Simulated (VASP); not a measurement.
# Al8GeP7 (a cell with a defect) in VASP: further runs

Al8GeP7 (a cell with a defect) is run at these levels: PBEsol; tasks: single point.

Program: VASP 6.6.1. These are calculated values, not measurements. Logs are shortened: lines on timing, memory, paths and dates and some standing lists are left out, and cuts for length are marked.

## (1) The cell of the first run

The cell holds a defect, 16 atoms: a = 7.723 Å, b = 6.689 Å, c = 6.338 Å, α = 90.00°, β = 90.00°, γ = 90.00°.

## (2) Single point, PBEsol, collinear spin

Input file INCAR:

```
  ALGO = Normal
  EDIFF = 1E-7
  ENCUT = 520
  GGA = PS
  ISIF = 2
  ISMEAR = -1
  ISPIN = 2
  LASPH = T
  LCHARG = F
  LORBIT = 11
  LREAL = Auto
  LWAVE = F
  MAGMOM = 0 0.2 0 0 0.2 0 0.2 0.2 0 0 0 0 0 0 0 0.2
  NBANDS = 54
  NELECT = 75.0
  NELM = 150
  PREC = Accurate
  SIGMA = 0.05
```

Input file KPOINTS:

```
Automatic mesh
0
Gamma
  2 2 2
  0.5 0.5 0.5
```

Input file POSCAR:

```
Al8GeP7
1.0
    7.7233360000      0.0000000000      0.0000000000
    0.0000000000      6.6886060000      0.0000000000
    0.0000000000      0.0000000000      6.3379900000
Al P Ge
8 7 1
Direct
    0.0022950000      0.3296550000      0.0012540000
    0.4952330000      0.3315570000      0.0025280000
    0.2496380000      0.8298600000      0.9995130000
    0.7520460000      0.8352850000      0.9974870000
    0.2511020000      0.1676900000      0.5028360000
    0.9975500000      0.6696500000      0.5058100000
    0.7496490000      0.1650550000      0.4999870000
    0.5026220000      0.6709190000      0.4985490000
    0.0015060000      0.3338470000      0.3721030000
    0.2506510000      0.8359790000      0.3709370000
    0.7484250000      0.8361300000      0.3760240000
    0.2453970000      0.1628430000      0.8739060000
    0.0001080000      0.6640700000      0.8741830000
    0.7441330000      0.1648160000      0.8740850000
    0.5005980000      0.6700770000      0.8686940000
    0.4990430000      0.3273110000      0.3717190000
```

Potentials or basis: VASP PAW PBE potentials, release 64 (Al, P, Ge_d).

Run with:

```sh
cat potpaw_PBE.64/Al/POTCAR potpaw_PBE.64/P/POTCAR potpaw_PBE.64/Ge_d/POTCAR > POTCAR
mpirun -np 1 vasp_std > vasp.out
```

OUTCAR:

```text
EDIFF = 1E-7
   ENCUT = 520
   GGA = PS
   ISIF = 2
   ISMEAR = -1
   ISPIN = 2
   LASPH = T
   LORBIT = 11
   LREAL = Auto
   NELECT = 75.0
   NELM = 150
   PREC = Accurate

 ion  position               nearest neighbor table
   1  0.002  0.330  0.001-  12 2.33   9 2.35  13 2.38  14 2.42
   2  0.495  0.332  0.003-  16 2.34  14 2.37  12 2.38  15 2.42
   3  0.250  0.830  1.000-  10 2.35  13 2.36  15 2.36  12 2.37
   4  0.752  0.835  0.997-  14 2.34  13 2.36  15 2.38  11 2.40
   5  0.251  0.168  0.503-  16 2.34  12 2.35  10 2.37   9 2.37
   6  0.998  0.670  0.506-  13 2.34  11 2.37   9 2.40  10 2.41
[... 8 lines left out ...]
  15  0.501  0.670  0.869-   8 2.35   3 2.36   4 2.38   2 2.42
  16  0.499  0.327  0.372-   2 2.34   5 2.34   7 2.36   8 2.43

  LATTYP: Found a simple orthorhombic cell.
 ALAT       =     6.3379900000
 B/A-ratio  =     1.0553197465
 C/A-ratio  =     1.2185781297

  Lattice vectors:

 A1 = (   0.0000000000,   0.0000000000,  -6.3379900000)
 A2 = (   0.0000000000,   6.6886060000,   0.0000000000)
 A3 = (   7.7233360000,   0.0000000000,   0.0000000000)

Analysis of symmetry for initial positions (statically):
=====================================================================
 Subroutine PRICEL returns:
 Original cell was already a primitive cell.

 Routine SETGRP: Setting up the symmetry group for a
 simple orthorhombic supercell.

 Subroutine GETGRP returns: Found  1 space group operations
 (whereof  1 operations were pure point group operations)
 out of a pool of  8 trial point group operations.

The static configuration has the point symmetry C_1 .

Analysis of symmetry for dynamics (positions and initial velocities):
=====================================================================
 Subroutine PRICEL returns:
 Original cell was already a primitive cell.

 Routine SETGRP: Setting up the symmetry group for a
 simple orthorhombic supercell.

 Subroutine GETGRP returns: Found  1 space group operations
 (whereof  1 operations were pure point group operations)
 out of a pool of  8 trial point group operations.

The dynamic configuration has the point symmetry C_1 .

Analysis of structural, dynamic, and magnetic symmetry:
=====================================================================
 Subroutine PRICEL returns:
 Original cell was already a primitive cell.

 Routine SETGRP: Setting up the symmetry group for a
 simple orthorhombic supercell.

 Subroutine GETGRP returns: Found  1 space group operations
 (whereof  1 operations were pure point group operations)
 out of a pool of  8 trial point group operations.

The overall configuration has the point symmetry C_1 .

 Subroutine INISYM returns: Found  1 space group operations
 (whereof  1 operations are pure point group operations),
 and found     1 'primitive' translations

----------------------------------------------------------------------------------------

                                     Primitive cell

  volume of cell :     327.4101

  direct lattice vectors                    reciprocal lattice vectors
     7.723336000  0.000000000  0.000000000     0.129477728  0.000000000  0.000000000
     0.000000000  6.688606000  0.000000000     0.000000000  0.149507984  0.000000000
     0.000000000  0.000000000  6.337990000     0.000000000  0.000000000  0.157778728

  length of vectors
     7.723336000  6.688606000  6.337990000     0.129477728  0.149507984  0.157778728

  position of ions in fractional coordinates (direct lattice)
     0.002295000  0.329655000  0.001254000
     0.495233000  0.331557000  0.002528000
     0.249638000  0.829860000  0.999513000
     0.752046000  0.835285000  0.997487000
     0.251102000  0.167690000  0.502836000
     0.997550000  0.669650000  0.505810000
[... 8 lines left out ...]
     0.500598000  0.670077000  0.868694000
     0.499043000  0.327311000  0.371719000

  ion indices of the primitive-cell ions
   primitive index   ion index
                 1           1
[... 45 lines left out ...]
 -0.250000 -0.250000  0.250000      2.000000
 -0.250000  0.250000 -0.250000      2.000000
  0.250000 -0.250000 -0.250000      2.000000
   k-points           NKPTS =      4   k-points in BZ     NKDIM =      4   number of bands    NBANDS=     54
   number of dos      NEDOS =    301   number of ions     NIONS =     16
   total plane-waves  NPLWV = 144000
   dimension x,y,z NGX =    60 NGY =   50 NGZ =   48
   dimension x,y,z NGXF=   120 NGYF=  100 NGZF=   96
   ions per type =               8   7   1
   NGX,Y,Z   is equivalent  to a cutoff of  12.92, 12.43, 12.59 a.u.
   NGXF,Y,Z  is equivalent  to a cutoff of  25.83, 24.86, 25.18 a.u.
 SYSTEM =  unknown system
   PREC   = accura    normal or accurate (medium, high low for compatibility)
   ISTART =      0    job   : 0-new  1-cont  2-samecut
   ICHARG =      2    charge: 1-file 2-atom 10-const
   ISPIN  =      2    spin polarized calculation?
   LNONCOLLINEAR =      F non collinear calculations
   LSORBIT =      F    spin-orbit coupling
   LASPH  =      T    aspherical Exc in radial PAW
   ENCUT  =  520.0 eV  38.22 Ry    6.18 a.u.  14.36 12.44 11.78*2*pi/ulx,y,z
   NELM   =    150;   NELMIN=  2; NELMDL= -5     # of ELM steps
   EDIFF  = 0.1E-06   stopping-criterion for ELM
   LREAL  =      T    real-space projection
   EDIFFG = 0.1E-05   stopping-criterion for IOM
   NSW    =      0    number of steps for IOM
   IBRION =     -1    ionic relax: 0-MD 1-quasi-New 2-CG
   NFREE  =      0    steps in history (QN), initial steepest desc. (CG)
   ISIF   =      2    stress and relaxation
   ISYM   =      2    0-nonsym 1-usesym 2-fastsym
   POTIM  = 0.5000    time-step for ionic-motion
   TEBEG  =    0.0;   TEEND  =   0.0 temperature during run
   PSTRESS=    0.0 pullay stress
   NELECT =      75.0000    total number of electrons
   NUPDOWN=      -1.0000    fix difference up-down
   EMIN   =  10.00;   EMAX   =-10.00  energy-range for DOS
   EFERMI =   0.00;   METHOD = LEGACY
   ISMEAR =    -1;   SIGMA  =   0.05  broadening in eV -4-tet -1-fermi 0-gaus
   EFERMI_NEDOS =   21; number of points for ismear=-14 and -15
   IALGO  =     38    algorithm
   IMIX   =      4    mixing-type and parameters
     AMIX     =   0.40;   BMIX     =  1.00
     AMIX_MAG =   1.60;   BMIX_MAG =  1.00
  volume/ion in A,a.u.               =      20.46       138.09
  Fermi-wavevector in a.u.,A,eV,Ry     =   1.001685  1.892910 13.651719  1.003373
  Thomas-Fermi vector in A             =   2.134123
   LORBIT       =     11    0 simple, 1 ext, 2 COOP (PROOUT), +10 PAW based schemes
   GGA     = PS    functional components
   LHFCALC =     F    Hartree Fock is set to
   AEXX    =    0.0000 exact exchange contribution
   IVDW    =     0    specifies the selected vdW correction
   LEPSILON=     F    determine dielectric tensor
   LRPA    =     F    only Hartree local field effects (RPA)
 spin polarized calculation
  energy-cutoff  :      520.00
  volume of cell :      327.41
 maximum number of plane-waves:      8814
 NGX is ok and might be reduce to    60

 number of electron      75.0000008 magnetization       0.0015918

 Free energy of the ion-electron system (eV)
  ---------------------------------------------------
  ext. energy  EPLUGINS =         0.00000000
  ---------------------------------------------------
  free energy    TOTEN  =       -73.12373424 eV

  energy without entropy =      -73.05957498  energy(sigma->0) =      -73.09165461

 E-fermi :   6.8278     XC(G=0):  -9.5475

 val. band max:        6.8058782402   @ k =   0.2500   0.2500   0.2500
 cond. band min:       6.8521160686   @ k =  -0.2500   0.2500  -0.2500
 fundamental gap:      0.0462378285
 Fermi energy:         6.8277697389

 spin component 1

 k-point     1 :       0.2500    0.2500    0.2500
  band No.  band energies     occupation
      1     -17.7965      1.00000
      2     -17.7929      1.00000
      3     -17.7867      1.00000
      4     -17.7634      1.00000
      5     -17.7619      1.00000
      6      -6.6951      1.00000
[... 197 lines left out ...]
     48       8.7430      0.00000
     49       9.0934      0.00000
 Fermi energy:         6.8277697389

 spin component 2

 k-point     1 :       0.2500    0.2500    0.2500
  band No.  band energies     occupation
      1     -17.7965      1.00000
      2     -17.7929      1.00000
      3     -17.7867      1.00000
      4     -17.7634      1.00000
      5     -17.7619      1.00000
      6      -6.6951      1.00000
[... 197 lines left out ...]
     48       8.7431      0.00000
     49       9.0936      0.00000
 [bands above 49 left out]

------------------------ aborting loop because EDIFF is reached ----------------------------------------

  FORCE on cell =-STRESS in cart. coord.  units (eV):
  Direction    XX          YY          ZZ          XY          YZ          ZX
  --------------------------------------------------------------------------------------
  -------------------------------------------------------------------------------------
  Total       18.5155167     24.9183801     23.4299960     -0.6889402     -0.3934377     -0.4542891
  in kB       90.6054510    121.9377833    114.6543944     -3.3713205     -1.9252824     -2.2230582
  external PRESSURE =     109.0658762 kB  Pullay stress =       0.0000000 kB

 VOLUME and BASIS-vectors are now :
 -----------------------------------------------------------------------------
  energy-cutoff  :      520.00
  volume of cell :      327.41
      direct lattice vectors                 reciprocal lattice vectors
     7.723336000  0.000000000  0.000000000     0.129477728  0.000000000  0.000000000
     0.000000000  6.688606000  0.000000000     0.000000000  0.149507984  0.000000000
     0.000000000  0.000000000  6.337990000     0.000000000  0.000000000  0.157778728

 POSITION                                       TOTAL-FORCE (eV/Angst)
 -----------------------------------------------------------------------------------
      0.01773      2.20493      0.00795        -0.462361     -0.058756     -0.086751
      3.82485      2.21765      0.01602        -0.020044      0.244221     -0.729850
      1.92804      5.55061      6.33490         0.124800      0.168876      0.007215
      5.80830      5.58689      6.32206        -0.203797     -0.012007      0.261311
      1.93935      1.12161      3.18697        -0.514575     -0.182576     -0.080270
      7.70441      4.47903      3.20582         0.204993     -0.203234     -0.588662
[... 8 lines left out ...]
      3.86629      4.48188      5.50577         0.024861     -0.190117      0.292516
      3.85428      2.18925      2.35595         0.165083      0.651473      0.401016
 -----------------------------------------------------------------------------------
    total drift:                                0.003564      0.001677     -0.011880

  FREE ENERGIE OF THE ION-ELECTRON SYSTEM (eV)
  ---------------------------------------------------
  free  energy   TOTEN  =       -73.1237342411 eV

  energy  without entropy=      -73.0595749844  energy(sigma->0) =      -73.09165461

 total charge

# of ion       s       p       d       tot
------------------------------------------
    1        0.414   0.394   0.000   0.807
    2        0.423   0.401   0.000   0.825
    3        0.413   0.396   0.000   0.810
    4        0.412   0.392   0.000   0.805
    5        0.419   0.412   0.000   0.830
    6        0.408   0.391   0.000   0.799
[... 8 lines left out ...]
   15        1.022   1.584   0.000   2.606
   16        1.132   1.564   9.994  12.690
--------------------------------------------------
tot         11.590  15.906   9.994  37.491

 magnetization (x)

# of ion       s       p       d       tot
------------------------------------------
    1        0.000   0.000   0.000   0.000
    2        0.000   0.000   0.000   0.000
    3        0.000   0.000   0.000   0.000
    4        0.000   0.000   0.000   0.000
    5        0.000   0.000   0.000   0.000
    6        0.000   0.000   0.000   0.000
[... 8 lines left out ...]
   15        0.000  -0.000   0.000  -0.000
   16        0.000  -0.000   0.000  -0.000
--------------------------------------------------
tot          0.000  -0.000   0.000   0.000
```

It took 3.3 min on 1 thread of Intel Xeon 8481C, shared host; peak memory 0.52 GiB.

What came out:

```
Free energy                                           : -73.1237 eV
Largest force                                         : 0.783 eV/Å
Net moment                                            : 0.00 μB per cell
Valence electrons inside the program's atomic spheres : Al 0.81, 0.82, 0.83, 0.80 (each value once); P 2.60, 2.62, 2.61 (each value once); Ge 12.69
```

Forces on the atoms (eV/Å):
```
Al  -0.462 -0.059 -0.087
Al  -0.020  0.244 -0.730
Al   0.125  0.169  0.007
Al  -0.204 -0.012  0.261
Al  -0.515 -0.183 -0.080
Al   0.205 -0.203 -0.589
Al   0.418  0.157  0.083
Al  -0.314 -0.315 -0.101
P   -0.120  0.050  0.415
P   -0.358 -0.112  0.325
P    0.499 -0.085 -0.276
P    0.071 -0.133 -0.047
P   -0.008 -0.122  0.178
P    0.493  0.143 -0.052
P    0.025 -0.190  0.293
Ge   0.165  0.651  0.401
```

Levels at points of the mesh, in eV from the Fermi level:
Spin up:
| k point | band 35 | band 36 | band 37 | band 38 | band 39 | band 40 |
| --- | --- | --- | --- | --- | --- | --- |
| (0.25, 0.25, 0.25) | -2.73 | -2.54 | -2.27 | -0.02 | 0.34 | 0.48 |
Spin down:
| k point | band 35 | band 36 | band 37 | band 38 | band 39 | band 40 |
| --- | --- | --- | --- | --- | --- | --- |
| (0.25, 0.25, 0.25) | -2.73 | -2.54 | -2.27 | -0.02 | 0.34 | 0.48 |

Caveat: the k points lie up to 0.50 Å⁻¹ apart; the cell carries a net charge on a neutralising background, which shifts energy and pressure; the cell is charged against a uniform background, so pressure and absolute levels hang on convention; the PAW data sets were made with another functional, which shifts forces and pressure a little.

## (3) Single point, PBEsol, collinear spin

Input file INCAR:

```
SYSTEM = Al8GeP7
ALGO = Normal ; EDIFF = 1E-6
ENCUT = 520 ; GGA = PS
ISIF = 2 ; ISMEAR = -5
ISPIN = 2 ; LASPH = .True.
LCHARG = .False. ; LORBIT = 11
LREAL = Auto ; LWAVE = .False.
MAGMOM = 0 0.2 0 0 0.2 0 0.2 0.2 0 0 0 0 0 0 0 0.2 ; NBANDS = 54
NELECT = 67.0 ; NELM = 150
PREC = Accurate ; SIGMA = 0.05
```

KPOINTS is that of step 2.

POSCAR is that of step 2.

Potentials or basis: VASP PAW PBE potentials, release 64 (Al, P, Ge_d).

Run with:

```sh
cat potpaw_PBE.64/Al/POTCAR potpaw_PBE.64/P/POTCAR potpaw_PBE.64/Ge_d/POTCAR > POTCAR
mpirun -np 1 vasp_std > vasp.out
```

OUTCAR:

```text
SYSTEM = Al8GeP7
   EDIFF = 1E-6
   ENCUT = 520
   GGA = PS
   ISIF = 2
   ISMEAR = -5
   ISPIN = 2
   LASPH = .True.
   LORBIT = 11
   LREAL = Auto
   NELECT = 67.0
   NELM = 150
   PREC = Accurate

 ion  position               nearest neighbor table
   1  0.002  0.330  0.001-  12 2.33   9 2.35  13 2.38  14 2.42
   2  0.495  0.332  0.003-  16 2.34  14 2.37  12 2.38  15 2.42
   3  0.250  0.830  1.000-  10 2.35  13 2.36  15 2.36  12 2.37
   4  0.752  0.835  0.997-  14 2.34  13 2.36  15 2.38  11 2.40
   5  0.251  0.168  0.503-  16 2.34  12 2.35  10 2.37   9 2.37
   6  0.998  0.670  0.506-  13 2.34  11 2.37   9 2.40  10 2.41
[... 8 lines left out ...]
  15  0.501  0.670  0.869-   8 2.35   3 2.36   4 2.38   2 2.42
  16  0.499  0.327  0.372-   2 2.34   5 2.34   7 2.36   8 2.43

  LATTYP: Found a simple orthorhombic cell.
 ALAT       =     6.3379900000
 B/A-ratio  =     1.0553197465
 C/A-ratio  =     1.2185781297

  Lattice vectors:

 A1 = (   0.0000000000,   0.0000000000,  -6.3379900000)
 A2 = (   0.0000000000,   6.6886060000,   0.0000000000)
 A3 = (   7.7233360000,   0.0000000000,   0.0000000000)

[... 603 lines left out ...]
  external PRESSURE =    -234.7632046 kB  Pullay stress =       0.0000000 kB

 VOLUME and BASIS-vectors are now :
 -----------------------------------------------------------------------------
  energy-cutoff  :      520.00
  volume of cell :      327.41
      direct lattice vectors                 reciprocal lattice vectors
     7.723336000  0.000000000  0.000000000     0.129477728  0.000000000  0.000000000
     0.000000000  6.688606000  0.000000000     0.000000000  0.149507984  0.000000000
     0.000000000  0.000000000  6.337990000     0.000000000  0.000000000  0.157778728

 POSITION                                       TOTAL-FORCE (eV/Angst)
 -----------------------------------------------------------------------------------
      0.01773      2.20493      0.00795        -0.426104      0.233247      0.061578
      3.82485      2.21765      0.01602        -0.056609      0.310255     -2.200600
      1.92804      5.55061      6.33490        -0.106276     -0.076773     -0.032061
      5.80830      5.58689      6.32206         0.124532     -0.298494      0.251234
      1.93935      1.12161      3.18697        -1.659790     -0.846106      0.688274
      7.70441      4.47903      3.20582         0.160003      0.001741     -0.165422
[... 8 lines left out ...]
      3.86629      4.48188      5.50577         0.010692     -0.417792      0.241952
      3.85428      2.18925      2.35595         0.145902      0.324325      0.366546
 -----------------------------------------------------------------------------------
    total drift:                                0.003065      0.001373     -0.011090

  FREE ENERGIE OF THE ION-ELECTRON SYSTEM (eV)
  ---------------------------------------------------
  free  energy   TOTEN  =      -108.1449016590 eV

  energy  without entropy=     -108.1449016590  energy(sigma->0) =     -108.14490166

 total charge

# of ion       s       p       d       tot
------------------------------------------
    1        0.385   0.324   0.000   0.709
    2        0.405   0.319   0.000   0.723
    3        0.385   0.328   0.000   0.713
    4        0.384   0.322   0.000   0.707
    5        0.406   0.327   0.000   0.733
    6        0.386   0.314   0.000   0.700
[... 8 lines left out ...]
   15        1.036   1.392   0.000   2.429
   16        1.203   1.129   9.988  12.320
--------------------------------------------------
tot         11.597  13.539   9.988  35.124

 magnetization (x)

# of ion       s       p       d       tot
------------------------------------------
    1       -0.001   0.005   0.000   0.005
    2        0.002   0.012   0.000   0.014
    3       -0.000   0.009   0.000   0.009
    4       -0.000   0.010   0.000   0.010
    5       -0.000   0.008   0.000   0.008
    6       -0.001   0.011   0.000   0.011
[... 8 lines left out ...]
   15        0.001   0.048   0.000   0.050
   16        0.001   0.103   0.002   0.106
--------------------------------------------------
tot          0.009   0.467   0.002   0.477
```

Run time: 3.2 min. Hardware: 1 thread of Intel Xeon 8481C, shared host; peak memory 0.51 GiB.

What came out:

| Property | Result |
| --- | --- |
| Free energy | -108.1449 eV |
| Largest force | 2.223 eV/Å |
| Net moment | 1.00 μB per cell |
| Site moments | Al +0.01; P +0.02, +0.05, +0.08, +0.03 (each value once); Ge +0.11 μB |
| Valence electrons inside the program's atomic spheres | Al 0.71, 0.72, 0.73, 0.70 (each value once); P 2.43, 2.45 (each value once); Ge 12.32 |

Forces in eV/Å, atoms in the order of the input:
```
Al  -0.426  0.233  0.062
Al  -0.057  0.310 -2.201
Al  -0.106 -0.077 -0.032
Al   0.125 -0.298  0.251
Al  -1.660 -0.846  0.688
Al   0.160  0.002 -0.165
Al   1.624 -0.467  0.754
Al  -0.233  1.190  0.417
P   -0.122  0.042 -0.092
P   -0.023 -0.299 -0.095
P    0.153 -0.257 -0.603
P    0.404  0.052  0.111
P   -0.066  0.084  0.185
P    0.072  0.424  0.112
P    0.011 -0.418  0.242
Ge   0.146  0.324  0.367
```

Caveat: the cell carries a net charge on a neutralising background, which shifts energy and pressure; the cell is charged against a uniform background, so pressure and absolute levels hang on convention; the PAW data sets were made with another functional, which shifts forces and pressure a little.
